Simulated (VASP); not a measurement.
# FeIBr in VASP: settings compared

FeIBr is run at these levels: PBE, LDA, r2SCAN; tasks: single point.

Program: VASP 6.6.1. These are calculated values, not measurements. Logs are shortened: lines on timing, memory, paths and dates and some standing lists are left out, and cuts for length are marked.

## 1. The cell of the first run

The cell holds a slab with vacuum, 3 atoms: a = 3.734 Å, b = 3.734 Å, c = 30.040 Å, α = 90.00°, β = 90.00°, γ = 120.00°.

## 2. Single point, PBE

INCAR reads:

```
PREC = Accurate
ENCUT = 520
EDIFF = 1E-6
ISMEAR = -1
SIGMA = 0.02
LREAL = F
LASPH = T
NELM = 80
ALGO = Normal
ISIF = 2
LWAVE = F
LCHARG = T
LDIPOL = T
IDIPOL = 3
DIPOL = 0.5 0.5 0.300
GGA = PE
LELF = T
LVHAR = T
LVACPOTAV = T
NBANDS = 18
```

KPOINTS reads:

```
Automatic mesh
0
Gamma
  12 12 1
```

POSCAR reads:

```
FeIBr
1.0
    3.7341909416      0.0000000000      0.0000000000
   -1.8670954708      3.2339042180      0.0000000000
    0.0000000000      0.0000000000     30.0400842064
Fe Br I
1 1 1
Direct
    0.0000000000      0.0000000000      0.3006199479
    0.3333333333      0.6666666667      0.3450613275
    0.6666666667      0.3333333333      0.2531178029
```

Potentials or basis: VASP PAW PBE potentials, release 64 (Fe, Br, I).

Launch:

```console
$ cat potpaw_PBE.64/Fe/POTCAR potpaw_PBE.64/Br/POTCAR potpaw_PBE.64/I/POTCAR > POTCAR
$ mpirun -np 1 vasp_std > vasp.out
```

OUTCAR:

```text
PREC = Accurate
   ENCUT = 520
   EDIFF = 1E-6
   ISMEAR = -1
   LREAL = F
   LASPH = T
   NELM = 80
   ISIF = 2
   GGA = PE

 ion  position               nearest neighbor table
   1  0.000  0.000  0.301-   2 2.54   2 2.54   2 2.54   3 2.59   3 2.59   3 2.59
   2  0.333  0.667  0.345-   1 2.54   1 2.54   1 2.54
   3  0.667  0.333  0.253-   1 2.59   1 2.59   1 2.59

  LATTYP: Found a hexagonal cell.
 ALAT       =     3.7341909416
 C/A-ratio  =     8.0446031486

  Lattice vectors:

 A1 = (   3.7341909416,   0.0000000000,   0.0000000000)
 A2 = (  -1.8670954708,   3.2339042180,   0.0000000000)
 A3 = (   0.0000000000,   0.0000000000,  30.0400842064)

Analysis of symmetry for initial positions (statically):
=====================================================================
 Subroutine PRICEL returns:
 Original cell was already a primitive cell.

 Routine SETGRP: Setting up the symmetry group for a
 hexagonal supercell.

 Subroutine GETGRP returns: Found  6 space group operations
 (whereof  6 operations were pure point group operations)
 out of a pool of 24 trial point group operations.

The static configuration has the point symmetry C_3v.

Analysis of symmetry for dynamics (positions and initial velocities):
=====================================================================
 Subroutine PRICEL returns:
 Original cell was already a primitive cell.

 Routine SETGRP: Setting up the symmetry group for a
 hexagonal supercell.

 Subroutine GETGRP returns: Found  6 space group operations
 (whereof  6 operations were pure point group operations)
 out of a pool of 24 trial point group operations.

The dynamic configuration has the point symmetry C_3v.

 Subroutine INISYM returns: Found  6 space group operations
 (whereof  6 operations are pure point group operations),
 and found     1 'primitive' translations

----------------------------------------------------------------------------------------

                                     Primitive cell

  volume of cell :     362.7645

  direct lattice vectors                    reciprocal lattice vectors
     3.734190942  0.000000000  0.000000000     0.267795626  0.154611877  0.000000000
    -1.867095471  3.233904218  0.000000000     0.000000000  0.309223753  0.000000000
     0.000000000  0.000000000 30.040084206     0.000000000  0.000000000  0.033288855

  length of vectors
     3.734190942  3.734190942 30.040084206     0.309223753  0.309223753  0.033288855

[... 77 lines left out ...]
   LREAL  =      F    real-space projection
   EDIFFG = 0.1E-04   stopping-criterion for IOM
   NSW    =      0    number of steps for IOM
   IBRION =     -1    ionic relax: 0-MD 1-quasi-New 2-CG
   NFREE  =      0    steps in history (QN), initial steepest desc. (CG)
   ISIF   =      2    stress and relaxation
   ISYM   =      2    0-nonsym 1-usesym 2-fastsym
   POTIM  = 0.5000    time-step for ionic-motion
   TEBEG  =    0.0;   TEEND  =   0.0 temperature during run
   PSTRESS=    0.0 pullay stress
   NELECT =      22.0000    total number of electrons
   NUPDOWN=      -1.0000    fix difference up-down
   EMIN   =  10.00;   EMAX   =-10.00  energy-range for DOS
   EFERMI =   0.00;   METHOD = LEGACY
   ISMEAR =    -1;   SIGMA  =   0.02  broadening in eV -4-tet -1-fermi 0-gaus
   EFERMI_NEDOS =   21; number of points for ismear=-14 and -15
   IALGO  =     38    algorithm
   IMIX   =      4    mixing-type and parameters
     AMIX     =   0.40;   BMIX     =  1.00
     AMIX_MAG =   1.60;   BMIX_MAG =  1.00
  volume/ion in A,a.u.               =     120.92       816.02
  Fermi-wavevector in a.u.,A,eV,Ry     =   0.643192  1.215457  5.628679  0.413696
  Thomas-Fermi vector in A             =   1.710111
   LORBIT       =      0    0 simple, 1 ext, 2 COOP (PROOUT), +10 PAW based schemes
   GGA     = PE    functional components
   LHFCALC =     F    Hartree Fock is set to
   AEXX    =    0.0000 exact exchange contribution
   IVDW    =     0    specifies the selected vdW correction
   LEPSILON=     F    determine dielectric tensor
   LRPA    =     F    only Hartree local field effects (RPA)
 non-spin polarized calculation
  energy-cutoff  :      520.00
  volume of cell :      362.76
 maximum number of plane-waves:      9809
 NGX is ok and might be reduce to    28
   NGX = 13   NGY = 13   NGZ =111

 number of electron      21.9999998 magnetization

 dipolmoment           0.000000      0.000000      0.054204 electrons x Angstroem

 Free energy of the ion-electron system (eV)
  ---------------------------------------------------
  ext. energy  EPLUGINS =         0.00000000
  ---------------------------------------------------
  free energy    TOTEN  =       -11.53287721 eV

  energy without entropy =      -11.53287720  energy(sigma->0) =      -11.53287720

 E-fermi :  -2.3895     XC(G=0):  -2.2867

 val. band max:       -2.7369488111   @ k =   0.2500   0.0000   0.0000
 cond. band min:      -2.0555355065   @ k =   0.2500   0.2500   0.0000
 fundamental gap:      0.6814133046
 Fermi energy:        -2.3894757103

 k-point     1 :       0.0000    0.0000    0.0000
  band No.  band energies     occupation
      1     -18.7886      2.00000
      2     -16.9339      2.00000
      3      -8.2527      2.00000
      4      -6.3390      2.00000
      5      -6.3390      2.00000
      6      -5.1969      2.00000
[... 376 lines left out ...]
      5      -7.7551      2.00000
      6      -6.7531      2.00000
[... 10 lines left out ...]
     17       4.9312      0.00000
     18       5.2965      0.00000

------------------------ aborting loop because EDIFF is reached ----------------------------------------

  FORCE on cell =-STRESS in cart. coord.  units (eV):
  Direction    XX          YY          ZZ          XY          YZ          ZX
  --------------------------------------------------------------------------------------
  -------------------------------------------------------------------------------------
  Total       -0.1453251     -0.1453251     -0.7730943     -0.0000000      0.0000000      0.0000000
  in kB       -0.6418393     -0.6418393     -3.4144300     -0.0000000      0.0000000      0.0000000
  external PRESSURE =      -1.5660362 kB  Pullay stress =       0.0000000 kB

 VOLUME and BASIS-vectors are now :
 -----------------------------------------------------------------------------
  energy-cutoff  :      520.00
  volume of cell :      362.76
      direct lattice vectors                 reciprocal lattice vectors
     3.734190942  0.000000000  0.000000000     0.267795626  0.154611877  0.000000000
    -1.867095471  3.233904218  0.000000000     0.000000000  0.309223753  0.000000000
     0.000000000  0.000000000 30.040084206     0.000000000  0.000000000  0.033288855

 POSITION                                       TOTAL-FORCE (eV/Angst)
 -----------------------------------------------------------------------------------
      0.00000      0.00000      9.03065         0.000000      0.000000     -0.281962
     -0.00000      2.15594     10.36567        -0.000000      0.000000     -0.133735
      1.86710      1.07797      7.60368         0.000000     -0.000000      0.415696
 -----------------------------------------------------------------------------------
    total drift:                               -0.000000      0.000000      0.000093

  FREE ENERGIE OF THE ION-ELECTRON SYSTEM (eV)
  ---------------------------------------------------
  free  energy   TOTEN  =       -11.5328772079 eV

  energy  without entropy=      -11.5328772008  energy(sigma->0) =      -11.53287720

 vacuum level on the upper side and lower side of the slab         2.296         1.483
```

OSZICAR:

```text
N       E                     dE             d eps       ncg     rms          rms(c)
DAV:   1     0.179702126707E+03    0.17970E+03   -0.67253E+03   684   0.860E+02
DAV:   2     0.134848882409E+02   -0.16622E+03   -0.15771E+03   934   0.199E+02
DAV:   3    -0.111697340728E+02   -0.24655E+02   -0.24143E+02   910   0.813E+01
[... 16 lines left out ...]
DAV:  20    -0.115328653769E+02   -0.92398E-05   -0.15259E-07   696   0.261E-03    0.865E-04
DAV:  21    -0.115328725322E+02   -0.71553E-05   -0.17999E-07   686   0.181E-03    0.636E-04
DAV:  22    -0.115328746366E+02   -0.21044E-05   -0.45920E-08   750   0.113E-03    0.530E-04
DAV:  23    -0.115328764942E+02   -0.18576E-05   -0.42050E-08   660   0.759E-04    0.212E-04
DAV:  24    -0.115328772079E+02   -0.71363E-06   -0.62124E-09   728   0.454E-04
   1 F= -.11532877E+02 E0= -.11532877E+02  d E =-.702910E-08
```

Run time: 4.3 min. Hardware: 1 thread of Oxide Virtual Turin-like, shared host; peak memory 0.5 GiB.

What came out:

| Quantity | Value |
| --- | --- |
| Free energy | -11.5329 eV |
| Largest force | 0.416 eV/Å |
| Band gap on the k mesh | 0.68 eV (least direct gap 0.73 eV) |

Forces in eV/Å, atoms in the order of the input:
```
Fe   0.000  0.000 -0.282
Br   0.000  0.000 -0.134
I    0.000  0.000  0.416
```

Caveat: spin-orbit coupling is left out, which moves the levels of the heavy elements; the run has no spin polarisation. Spin polarisation is off, so any magnetic state and its effect on volume and gap are missing.

## 3. Single point, LDA

INCAR reads:

```
SYSTEM = FeIBr
ALGO     = Normal         ! electronic algorithm
DIPOL    = 0.5 0.5 0.300
EDIFF    = 1E-6           ! SCF threshold, eV
ENCUT    = 520            ! plane-wave cutoff, eV
GGA      = CA             ! functional
IDIPOL   = 3            
ISIF     = 2              ! what is computed and relaxed
ISMEAR   = 0              ! smearing method
LASPH    = .TRUE.         ! aspherical terms in the spheres
LCHARG   = .FALSE.        ! write CHGCAR
LDIPOL   = .TRUE.       
LREAL    = .FALSE.        ! projectors in reciprocal space
LWAVE    = .FALSE.        ! write WAVECAR
NBANDS   = 18             ! bands
NELM     = 60             ! most SCF steps
PREC     = Accurate       ! precision mode
SIGMA    = 0.01           ! smearing width, eV
```

KPOINTS reads:

```
k-points
0
G
  12 12 1
  0 0 0
```

POSCAR is that of step 2.

Potentials or basis: VASP PAW LDA potentials, release 64 (Fe, Br, I).

Launch:

```console
$ cat potpaw_LDA.64/Fe/POTCAR potpaw_LDA.64/Br/POTCAR potpaw_LDA.64/I/POTCAR > POTCAR
$ mpirun -np 1 vasp_std > vasp.out
```

Wall time 4.8 min (1 thread of Oxide Virtual Turin-like, shared host); peak memory 0.38 GiB.

The run converged. Its results:

```
Free energy            : -13.4682 eV
Largest force          : 1.268 eV/Å
Band gap on the k mesh : 0.47 eV (least direct gap 0.51 eV)
```

Forces in eV/Å, atoms in the order of the input:
```
Fe   0.000  0.000 -0.449
Br   0.000  0.000 -0.819
I    0.000  0.000  1.268
```

Levels at points of the mesh, in eV from the valence-band top:
```
           k point  band 8  band 9  band 10  band 11  band 12  band 13  band 14  band 15
(0.00, 0.00, 0.00)   -1.71   -0.66    -0.66    -0.26     1.31     1.31     3.26     4.17
(0.50, 0.00, 0.00)   -3.27   -0.77    -0.22    -0.16     1.04     1.09     3.52     4.68
```

Caveat: spin-orbit coupling is left out, which moves the levels of the heavy elements; the run has no spin polarisation. Spin polarisation is off, so any magnetic state and its effect on volume and gap are missing.

## 4. Single point, PBE

This run uses another cell than the first one.

INCAR reads:

```
  PREC = Accurate
  ENCUT = 520
  EDIFF = 1E-6
  ISMEAR = -1
  SIGMA = 0.02
  LREAL = F
  LASPH = T
  NELM = 100
  ALGO = Normal
  ISIF = 2
  LWAVE = F
  LCHARG = F
  LDIPOL = T
  IDIPOL = 3
  DIPOL = 0.5 0.5 0.300
  GGA = PE
  NBANDS = 18
```

KPOINTS reads:

```
regular mesh
0
Gamma
  12 12 1
```

POSCAR reads:

```
FeIBr
1.0
    3.7472243409      0.0000000000      0.0000000000
   -1.8736121704      3.2451914729      0.0000000000
    0.0000000000      0.0000000000     30.0400842064
Fe Br I
1 1 1
Direct
    0.0000000000      0.0000000000      0.2997092159
    0.3333333333      0.6666666667      0.3443474493
    0.6666666667      0.3333333333      0.2547424131
```

Potentials or basis: VASP PAW PBE potentials, release 64 (Fe, Br, I).

Launch:

```console
$ cat potpaw_PBE.64/Fe/POTCAR potpaw_PBE.64/Br/POTCAR potpaw_PBE.64/I/POTCAR > POTCAR
$ mpirun -np 1 vasp_std > vasp.out
```

It took 4.7 min on 1 thread of Oxide Virtual Turin-like, shared host; peak memory 0.5 GiB.

Results (log left out):

| Property | Result |
| --- | --- |
| Free energy | -11.5485 eV |
| Largest force | 0.008 eV/Å |
| Band gap on the k mesh | 0.76 eV (least direct gap 0.78 eV) |

Forces in eV/Å, atoms in the order of the input:
```
Fe   0.000  0.000 -0.003
Br   0.000  0.000  0.008
I    0.000  0.000 -0.005
```

Levels at points of the mesh, in eV from the valence-band top:
```csv
k point,band 8,band 9,band 10,band 11,band 12,band 13,band 14,band 15
"(0.00, 0.00, 0.00)",-1.69,-0.64,-0.64,-0.20,1.55,1.55,3.40,4.22
"(0.50, 0.00, 0.00)",-3.15,-0.68,-0.25,-0.21,1.27,1.34,3.79,4.93
```

Caveat: spin-orbit coupling is left out, which moves the levels of the heavy elements; the run has no spin polarisation.

## 5. Single point, r2SCAN

POSCAR reads:

```
FeIBr
1.0
    3.7341909416      0.0000000000      0.0000000000
   -1.8670954708      3.2339042180      0.0000000000
    0.0000000000      0.0000000000     30.0400842064
Fe Br I
1 1 1
Direct
    0.0000000000      0.0000000000      0.3006199479
    0.3333333333      0.6666666667      0.3450613275
    0.6666666667      0.3333333333      0.2531178029
```

INCAR.step1 reads:

```
SYSTEM = FeIBr
PREC = Accurate
ENCUT = 520
ISMEAR = -1
SIGMA = 0.02
LREAL = .False.
LASPH = .True.
NELM = 80
LDIPOL = .True.
IDIPOL = 3
DIPOL = 0.5 0.5 0.300
NBANDS = 18
GGA = PE
ALGO = Normal
EDIFF = 1E-4
LWAVE = .True.
LCHARG = .False.
```

INCAR.step2 reads:

```
SYSTEM = FeIBr
PREC = Accurate
ENCUT = 520
EDIFF = 1E-6
ISMEAR = -1
SIGMA = 0.02
LREAL = .False.
LASPH = .True.
NELM = 80
ALGO = Normal
ISIF = 2
LWAVE = .False.
LCHARG = .False.
LDIPOL = .True.
IDIPOL = 3
DIPOL = 0.5 0.5 0.300
METAGGA = R2SCAN
LMIXTAU = .True.
NBANDS = 18
ISTART = 1
```

KPOINTS reads:

```
regular mesh
0
Gamma
  12 12 1
  0 0 0
```

Launch:

```console
$ cat potpaw_PBE.64/Fe/POTCAR potpaw_PBE.64/Br/POTCAR potpaw_PBE.64/I/POTCAR > POTCAR
$ cp INCAR.step1 INCAR
$ mpirun -np 1 vasp_std > vasp.out
$ cp INCAR.step2 INCAR
$ mpirun -np 1 vasp_std > vasp.out
```

It took 14 min on 1 thread of Oxide Virtual Turin-like, shared host; peak memory 0.52 GiB.

The run converged. Its results:

* Free energy: -52.4710 eV
* Largest force: 0.017 eV/Å
* Band gap on the k mesh: 1.47 eV (least direct gap 1.54 eV)

Forces on the atoms (eV/Å):
```
Fe   0.000  0.000 -0.017
Br   0.000  0.000  0.009
I    0.000  0.000  0.008
```

Levels at points of the mesh, in eV from the valence-band top:
```csv
k point,band 7,band 8,band 9,band 10,band 11,band 12,band 13,band 14,band 15,band 16
"(0.00, 0.00, 0.00)",-1.33,-1.33,-0.54,-0.54,-0.22,2.18,2.18,4.43,5.06,5.35
"(0.50, 0.00, 0.00)",-2.93,-2.87,-0.60,-0.22,-0.19,2.02,2.04,4.48,5.81,7.02
```

Caveat: the PAW data sets were made with another functional, which shifts forces and pressure a little; spin-orbit coupling is left out, which moves the levels of the heavy elements; the run has no spin polarisation. Spin polarisation is off, so any magnetic state and its effect on volume and gap are missing.

## 6. Single point, r2SCAN

POSCAR is that of step 5.

INCAR.step1 reads:

```
  ALGO = Normal
  DIPOL = 0.5 0.5 0.300
  EDIFF = 1E-4
  ENCUT = 520
  GGA = PE
  IDIPOL = 3
  ISMEAR = 0
  LASPH = True
  LCHARG = False
  LDIPOL = True
  LREAL = False
  LWAVE = True
  NBANDS = 18
  NELM = 80
  PREC = Accurate
  SIGMA = 0.01
```

INCAR.step2 reads:

```
  ALGO = Normal
  DIPOL = 0.5 0.5 0.300
  EDIFF = 1E-6
  ENCUT = 520
  IDIPOL = 3
  ISIF = 2
  ISMEAR = 0
  ISTART = 1
  LASPH = True
  LCHARG = False
  LDIPOL = True
  LMIXTAU = True
  LREAL = False
  LWAVE = False
  METAGGA = R2SCAN
  NBANDS = 18
  NELM = 80
  PREC = Accurate
  SIGMA = 0.01
```

KPOINTS reads:

```
k-points
0
Gamma
  12 12 1
```

Potentials or basis: VASP PAW PBE potentials, release 64 (Fe, Br, I).

Launch:

```console
$ cat potpaw_PBE.64/Fe/POTCAR potpaw_PBE.64/Br/POTCAR potpaw_PBE.64/I/POTCAR > POTCAR
$ cp INCAR.step1 INCAR
$ mpirun -np 1 vasp_std > vasp.out
$ cp INCAR.step2 INCAR
$ mpirun -np 1 vasp_std > vasp.out
```

Run time: 15 min. Hardware: 1 thread of Oxide Virtual Turin-like, shared host; peak memory 0.53 GiB.

Results (log left out):

```
Free energy            : -52.4710 eV
Largest force          : 0.017 eV/Å
Band gap on the k mesh : 1.47 eV (least direct gap 1.54 eV)
```

Forces in eV/Å, atoms in the order of the input:
```
Fe   0.000  0.000 -0.017
Br   0.000  0.000  0.009
I    0.000  0.000  0.008
```

Levels at points of the mesh, in eV from the valence-band top:
| k point | band 7 | band 8 | band 9 | band 10 | band 11 | band 12 | band 13 | band 14 | band 15 | band 16 |
| --- | --- | --- | --- | --- | --- | --- | --- | --- | --- | --- |
| (0.00, 0.00, 0.00) | -1.33 | -1.33 | -0.54 | -0.54 | -0.22 | 2.18 | 2.18 | 4.43 | 5.06 | 5.35 |
| (0.50, 0.00, 0.00) | -2.93 | -2.87 | -0.60 | -0.22 | -0.19 | 2.02 | 2.04 | 4.48 | 5.81 | 7.02 |

Caveat: the PAW data sets were made with another functional, which shifts forces and pressure a little; spin-orbit coupling is left out, which moves the levels of the heavy elements; the run has no spin polarisation. Spin polarisation is off, so any magnetic state and its effect on volume and gap are missing.

## 7. Summary

| level | potentials or basis | cell | smearing | gap on the mesh (eV) | largest force (eV/Å) |
| --- | --- | --- | --- | --- | --- |
| PBE | VASP PAW PBE potentials, release 64 (Fe, Br, I) | a = 3.734, b = 3.734, c = 30.040 Å, angles 90.0, 90.0, 120.0°, 3 atoms, atomic positions A | fermi-dirac 0.02 eV | 0.68 | 0.42 |
| LDA | VASP PAW LDA potentials, release 64 (Fe, Br, I) | a = 3.734, b = 3.734, c = 30.040 Å, angles 90.0, 90.0, 120.0°, 3 atoms, atomic positions A | gaussian 0.01 eV | 0.47 | 1.27 |
| PBE | VASP PAW PBE potentials, release 64 (Fe, Br, I) | a = 3.747, b = 3.747, c = 30.040 Å, angles 90.0, 90.0, 120.0°, 3 atoms, atomic positions B | fermi-dirac 0.02 eV | 0.76 | 0.01 |
| r2SCAN | VASP PAW PBE potentials, release 64 (Fe, Br, I) | a = 3.734, b = 3.734, c = 30.040 Å, angles 90.0, 90.0, 120.0°, 3 atoms, atomic positions A | fermi-dirac 0.02 eV | 1.47 | 0.02 |
| r2SCAN | VASP PAW PBE potentials, release 64 (Fe, Br, I) | a = 3.734, b = 3.734, c = 30.040 Å, angles 90.0, 90.0, 120.0°, 3 atoms, atomic positions A | gaussian 0.01 eV | 1.47 | 0.02 |

Alike in all rows: task single point; no spin polarisation; k mesh 12 × 12 × 1; cutoff (eV) 520.

Caveats: spin-orbit coupling is left out, which moves the levels of the heavy elements; the run has no spin polarisation; the PAW data sets were made with another functional, which shifts forces and pressure a little (at least some runs).

Absolute energies hang on the potentials; compare differences alone.
